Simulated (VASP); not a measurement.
The system is ZnO.

```
Zn O
1.0
     1.62413   -2.77700    0.00000
     1.62413    2.77700    0.00000
     0.00000    0.00000    5.25443
Zn O
2 2
Direct
  0.84847 0.15153 0.99983
  0.15153 0.84847 0.49983
  0.18219 0.81781 0.87517
  0.81781 0.18219 0.37517
```

```yaml
Program: VASP 6.6.1
Task: relaxation of cell and atoms
Functional: PBEsol
Potentials_or_basis: VASP PAW PBE potentials, release 64 (Zn, O)
Cutoff: 600 eV
k_mesh: 9 × 9 × 4
Occupations: fermi-dirac, width 0.03 eV
Spin: no spin polarisation
```

At the start: pressure -0.3 GPa; volume 11.85 Å³/atom.

Task: How do energy, volume and symmetry change on relaxing?

Result: Over 15 steps the energy falls by 4.7 meV/atom; space group Cmc2_1 (No. 36, to 0.1 Å) before, P6_3mc (No. 186, to 0.1 Å).

The path:
| step | energy change (eV) | largest force (eV/Å) | pressure (GPa) | volume (Å³) |
| --- | --- | --- | --- | --- |
| 1 | 0.0000 | 0.1333 | -0.33 | 47.40 |
| 2 | -0.0024 | 0.1054 | 0.16 | 47.23 |
| 3 | -0.0035 | 0.1509 | 0.82 | 47.03 |
| 4 | -0.0049 | 0.1463 | 0.74 | 47.07 |
| 5 | -0.0087 | 0.1351 | 0.48 | 47.18 |
| 6 | -0.0140 | 0.1132 | -0.17 | 47.40 |
| 7 | -0.0143 | 0.0962 | -1.40 | 47.86 |
| 8 | -0.0159 | 0.0963 | -0.78 | 47.63 |
| 9 | -0.0177 | 0.0435 | 0.22 | 47.32 |
| 10 | -0.0177 | 0.0405 | 0.07 | 47.35 |
| 11 | -0.0181 | 0.0231 | 0.06 | 47.35 |
| 12 | -0.0184 | 0.0317 | 0.04 | 47.36 |
| 13 | -0.0185 | 0.0212 | 0.07 | 47.36 |
| 14 | -0.0187 | 0.0099 | -0.01 | 47.38 |
| 15 | -0.0188 | 0.0045 | -0.08 | 47.40 |

Final structure:
```xyz
4
Lattice="1.6179 -2.8040 0.0000 1.6179 2.8040 0.0000 0.0000 0.0000 5.2244" Properties=species:S:1:pos:R:3 pbc="T T T"
Zn    1.6179   -1.8685    5.2139
Zn    1.6179    1.8685    2.6017
O     1.6179    1.8702    4.5818
O     1.6179   -1.8702    1.9696
```

Caveat: the PAW data sets were made with another functional, which shifts forces and pressure a little.

Cost: the PBEsol cell relaxation behind this (4 atoms in its input) needed 24 min (wall time) on one MPI rank of virtual AMD Turin. Command: `mpirun -np 1 vasp_std > vasp.out`. The host was shared, so the time is rough.
